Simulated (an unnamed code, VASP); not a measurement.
# Ta: VASP beside the unnamed code

```
Ta
1.0
    -1.65290    1.65290    1.65290
     1.65290   -1.65290    1.65290
     1.65290    1.65290   -1.65290
Ta
1
Cartesian
  0.0000 0.0000 0.0000
```

Alike in both runs: task relaxation of cell and atoms; functional LDA; k mesh 13 × 13 × 13; occupations fermi-dirac, width 0.1 eV; no spin polarisation.

|  | VASP | unnamed code |
| --- | --- | --- |
| version | VASP 6.6.1 | unnamed code |
| potentials or method | VASP PAW LDA potentials, release 64 (Ta_pv), cutoff 600 eV | plane waves (420 eV) with PAW, scalar-relativistic |
| valence electrons in the cell | 11 | 13 |

|  | VASP | unnamed code | unnamed code less VASP |
| --- | --- | --- | --- |
| relaxed volume (Å³/atom) | 17.32 | 17.25 | -0.068 |
| relaxed cell length with the largest relative difference (Å) | 2.823 | 2.819 | -0.0037 |

LDA's correlation is that of Perdew and Zunger in VASP and of Perdew and Wang (1992) in the unnamed code. VASP's potentials hold 11 valence electrons a cell and the unnamed code's 13, so a difference there can come from the potentials and not from the codes.

Spin-orbit coupling is off throughout.
